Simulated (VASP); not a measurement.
# C in VASP: single point with PBEsol+D3(BJ)

Aim: the single point of C with PBEsol+D3(BJ).

All numbers are computed with VASP 6.6.1; they aren't measurements. Logs are shortened: lines on timing, memory, paths and dates and some standing lists are left out, and cuts for length are marked.

## 1. The cell of the first run

The cell holds a slab with vacuum, 2 atoms: a = 2.459 Å, b = 2.459 Å, c = 20.953 Å, α = 90.00°, β = 90.00°, γ = 120.00°.

## 2. Single point, PBEsol+D3(BJ)

Input file INCAR:

```
SYSTEM = C
PREC = Accurate
ENCUT = 520
EDIFF = 1E-6
ISMEAR = 0
SIGMA = 0.04
LREAL = .FALSE.
LASPH = .TRUE.
NELM = 120
ALGO = Normal
ISIF = 2
LWAVE = .FALSE.
LCHARG = .FALSE.
LDIPOL = .TRUE.
IDIPOL = 3
DIPOL = 0.5 0.5 0.673
GGA = PS
IVDW = 12
NBANDS = 11
GGA_COMPAT = .FALSE.
NELMDL = -8
```

Input file KPOINTS:

```
Automatic mesh
0
G
  15 15 1
  0 0 0
```

Input file POSCAR:

```
C
1.0
    2.4585559945      0.0000000000      0.0000000000
   -1.2292779972      2.1291719478      0.0000000000
    0.0000000000      0.0000000000     20.9531127772
C
2
Direct
    0.3333333333      0.6666666667      0.6731440003
    1.0000000000      0.0000000000      0.6732077415
```

Potentials or basis: VASP PAW PBE potentials, release 64 (C).

On the command line:

```
$ cat potpaw_PBE.64/C/POTCAR > POTCAR
$ mpirun -np 1 vasp_std > vasp.out
```

OUTCAR:

```text
SYSTEM = C
   PREC = Accurate
   ENCUT = 520
   EDIFF = 1E-6
   ISMEAR = 0
   LREAL = .FALSE.
   LASPH = .TRUE.
   NELM = 120
   ISIF = 2
   GGA = PS
   IVDW = 12
   NELMDL = -8
 IVDW          = 12

 ion  position               nearest neighbor table
   1  0.333  0.667  0.673-   2 1.42   2 1.42   2 1.42
   2  0.000  0.000  0.673-   1 1.42   1 1.42   1 1.42

  LATTYP: Found a hexagonal cell.
 ALAT       =     2.4585559945
 C/A-ratio  =     8.5225281930

  Lattice vectors:

 A1 = (   2.4585559945,   0.0000000000,   0.0000000000)
 A2 = (  -1.2292779972,   2.1291719478,   0.0000000000)
 A3 = (   0.0000000000,   0.0000000000,  20.9531127772)

Analysis of symmetry for initial positions (statically):
=====================================================================
 Subroutine PRICEL returns:
 Original cell was already a primitive cell.

 Routine SETGRP: Setting up the symmetry group for a
 hexagonal supercell.

 Subroutine GETGRP returns: Found 12 space group operations
 (whereof  6 operations were pure point group operations)
 out of a pool of 24 trial point group operations.

The static configuration has the point symmetry C_3v.
 The point group associated with its full space group is D_3d.

Analysis of symmetry for dynamics (positions and initial velocities):
=====================================================================
 Subroutine PRICEL returns:
 Original cell was already a primitive cell.

 Routine SETGRP: Setting up the symmetry group for a
 hexagonal supercell.

 Subroutine GETGRP returns: Found 12 space group operations
 (whereof  6 operations were pure point group operations)
 out of a pool of 24 trial point group operations.

The dynamic configuration has the point symmetry C_3v.
 The point group associated with its full space group is D_3d.

 Subroutine INISYM returns: Found 12 space group operations
 (whereof  6 operations are pure point group operations),
 and found     1 'primitive' translations

----------------------------------------------------------------------------------------

                                     Primitive cell

  volume of cell :     109.6830

  direct lattice vectors                    reciprocal lattice vectors
     2.458555995  0.000000000  0.000000000     0.406742821  0.234833077  0.000000000
    -1.229277997  2.129171948  0.000000000     0.000000000  0.469666154  0.000000000
[... 99 lines left out ...]
   EFERMI =   0.00;   METHOD = LEGACY
   ISMEAR =     0;   SIGMA  =   0.04  broadening in eV -4-tet -1-fermi 0-gaus
   EFERMI_NEDOS =   21; number of points for ismear=-14 and -15
   IALGO  =     38    algorithm
   IMIX   =      4    mixing-type and parameters
     AMIX     =   0.40;   BMIX     =  1.00
     AMIX_MAG =   1.60;   BMIX_MAG =  1.00
  volume/ion in A,a.u.               =      54.84       370.09
  Fermi-wavevector in a.u.,A,eV,Ry     =   0.684004  1.292579  6.365634  0.467861
  Thomas-Fermi vector in A             =   1.763531
   LORBIT       =      0    0 simple, 1 ext, 2 COOP (PROOUT), +10 PAW based schemes
   GGA     = PS    functional components
   LHFCALC =     F    Hartree Fock is set to
   AEXX    =    0.0000 exact exchange contribution
   IVDW    =    12    specifies the selected vdW correction
   LEPSILON=     F    determine dielectric tensor
   LRPA    =     F    only Hartree local field effects (RPA)
 non-spin polarized calculation
 Gauss-broadening in eV      SIGMA  =   0.04
  energy-cutoff  :      520.00
  volume of cell :      109.68
 maximum number of plane-waves:      2990
   NGX =  9   NGY =  9   NGZ = 77

 dipolmoment           0.000000      0.000000      0.000005 electrons x Angstroem

 number of electron       7.9999998 magnetization

 dipolmoment           0.000000      0.000000     -0.000004 electrons x Angstroem

 Free energy of the ion-electron system (eV)
  ---------------------------------------------------
  ext. energy  EPLUGINS =         0.00000000
  ---------------------------------------------------
  free energy    TOTEN  =       -19.28060001 eV

  energy without entropy =      -19.28019881  energy(sigma->0) =      -19.28039941

 E-fermi :  -2.8620     XC(G=0):  -2.0899

 val. band max:       -2.8620036933   @ k =   0.3333   0.3333   0.0000
 cond. band min:      -2.8620034161   @ k =   0.3333   0.3333   0.0000
 fundamental gap:      0.0000002772
 Fermi energy:        -2.8620035547

 k-point     1 :       0.0000    0.0000    0.0000
  band No.  band energies     occupation
      1     -22.4189      2.00000
      2     -10.5719      2.00000
      3      -5.8648      2.00000
      4      -5.8648      2.00000
      5       0.5183      0.00000
      6       1.3209      0.00000
      7       1.4878      0.00000
      8       2.4072      0.00000
      9       2.7928      0.00000
     10       4.8531      0.00000
     11       5.4798      0.00000
[... 309 lines left out ...]
 k-point    24 :       0.4000    0.2000    0.0000
  band No.  band energies     occupation
      1     -16.4956      2.00000
      2     -15.5799      2.00000
      3     -11.7431      2.00000
      4      -4.3768      2.00000
      5      -1.5652      0.00000
      6       8.0296      0.00000
      7       8.4466      0.00000
      8       9.1821      0.00000
      9       9.3934      0.00000
     10      10.4655      0.00000
     11      10.7433      0.00000

 [... further k-points ...]

------------------------ aborting loop because EDIFF is reached ----------------------------------------

 vacuum level on the upper side and lower side of the slab       (xc-potential included)        -0.255        -0.260

 Edisp (eV)   -0.09826

 E8    (eV) :    -0.0506

  FORCE on cell =-STRESS in cart. coord.  units (eV):
  Direction    XX          YY          ZZ          XY          YZ          ZX
  --------------------------------------------------------------------------------------
  -------------------------------------------------------------------------------------
  Total       0.11440     0.11440    -0.01042     0.00000     0.00000     0.00000
  in kB       1.67112     1.67112    -0.15224     0.00000     0.00000     0.00000
  external pressure =        1.06 kB  Pullay stress =        0.00 kB

 VOLUME and BASIS-vectors are now :
 -----------------------------------------------------------------------------
  energy-cutoff  :      520.00
  volume of cell :      109.68
      direct lattice vectors                 reciprocal lattice vectors
     2.458555995  0.000000000  0.000000000     0.406742821  0.234833077  0.000000000
    -1.229277997  2.129171948  0.000000000     0.000000000  0.469666154  0.000000000
     0.000000000  0.000000000 20.953112777     0.000000000  0.000000000  0.047725606

 POSITION                                       TOTAL-FORCE (eV/Angst)
 -----------------------------------------------------------------------------------
     -0.00000      1.41945     14.10446         0.000000     -0.000000      0.022583
      0.00000      0.00000     14.10580        -0.000000      0.000000     -0.022583
 -----------------------------------------------------------------------------------
    total drift:                                0.000000     -0.000000     -0.000042

  FREE ENERGIE OF THE ION-ELECTRON SYSTEM (eV)
  ---------------------------------------------------
  free  energy   TOTEN  =       -19.3788556673 eV

  energy  without entropy=      -19.3784544658  energy(sigma->0) =      -19.37865507

 vacuum level on the upper side and lower side of the slab         1.213         1.216
```

OSZICAR:

```text
N       E                     dE             d eps       ncg     rms          rms(c)
DAV:   1     0.553354533325E+02    0.55335E+02   -0.32356E+03   594   0.523E+02
DAV:   2    -0.154559047925E+02   -0.70791E+02   -0.61214E+02   809   0.123E+02
DAV:   3    -0.205187423801E+02   -0.50628E+01   -0.50523E+01   864   0.414E+01
[... 13 lines left out ...]
DAV:  17    -0.192804638335E+02   -0.63367E-03   -0.75783E-05   672   0.288E-02    0.751E-03
DAV:  18    -0.192805820480E+02   -0.11821E-03   -0.10693E-05   670   0.982E-03    0.138E-03
DAV:  19    -0.192805922373E+02   -0.10189E-04   -0.31110E-07   745   0.185E-03    0.148E-03
DAV:  20    -0.192805991032E+02   -0.68659E-05   -0.13554E-07   644   0.147E-03    0.317E-04
DAV:  21    -0.192806000094E+02   -0.90618E-06   -0.55605E-09   760   0.359E-04
   1 F= -.19378856E+02 E0= -.19378655E+02  d E =-.401201E-03
```

stdout:

```text
POSCAR found type information on POSCAR C
 POSCAR found :  1 types and       2 ions
 scaLAPACK will be used
 -----------------------------------------------------------------------------
|                                                                             |
|                                                                             |
|     You enforced a specific xc type in the INCAR file but a different       |
|     I HOPE YOU KNOW WHAT YOU ARE DOING!                                     |
|                                                                             |
 -----------------------------------------------------------------------------

 LDA part: xc-table for (Slater+PW92), standard interpolation
 POSCAR, INCAR and KPOINTS ok, starting setup
 FFT: planning ... GRIDC
 FFT: planning ... GRID_SOFT
 FFT: planning ... GRID
 WAVECAR not read
 entering main loop
```

It took 42 s on 1 thread of Intel Xeon 8481C, shared host; peak memory 0.22 GiB.

Results:

* Free energy: -19.3789 eV
* Largest force: 0.023 eV/Å
* Band gap on the k mesh: zero (filled and empty bands touch)
* Dispersion energy per atom: -0.049 eV

Forces in eV/Å, atoms in the order of the input:
```
C    0.000  0.000  0.023
C    0.000  0.000 -0.023
```

Caveat: the PAW data sets were made with another functional, which shifts forces and pressure a little.
